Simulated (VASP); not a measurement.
CdPt2N2, 5 atoms in the cell. The typed cell holds 5 atoms: a = 3.636 Å, b = 5.209 Å, c = 5.371 Å, α = 88.90°, β = 88.96°, γ = 88.12°. 

```yaml
Program: VASP 6.6.1
Task: molecular dynamics
Functional: PBE
Potentials_or_basis: VASP PAW PBE potentials, release 64 (Cd, N, Pt)
Cutoff: 520 eV
k_mesh: 4 × 3 × 3
Occupations: methfessel-paxton, width 0.15 eV
Spin: no spin polarisation
Dipole_correction: no
Further_INCAR_settings: ALGO = Normal; EDIFF = 1e-05; ISYM = 0; IBRION = 0; POTIM = 1.5; NSW = 20
```

Potentials or basis: VASP PAW PBE potentials, release 64 (Cd, N, Pt).

Run with:

```sh
$ cat potpaw_PBE.64/Cd/POTCAR potpaw_PBE.64/N/POTCAR potpaw_PBE.64/Pt/POTCAR > POTCAR
$ mpirun -np 1 vasp_std > vasp.out
```

Hardware: 1 thread of Intel(R) Xeon(R) Platinum 8488C (Sapphire Rapids), with other jobs on the host.

Question: Estimate the wall time of this run.

Answer: Run time: 5.9 min on 1 thread of Intel(R) Xeon(R) Platinum 8488C (Sapphire Rapids), on a shared host, peak memory 0.28 GiB. Counts: scf iterations 171, k points 19, ion steps 20.
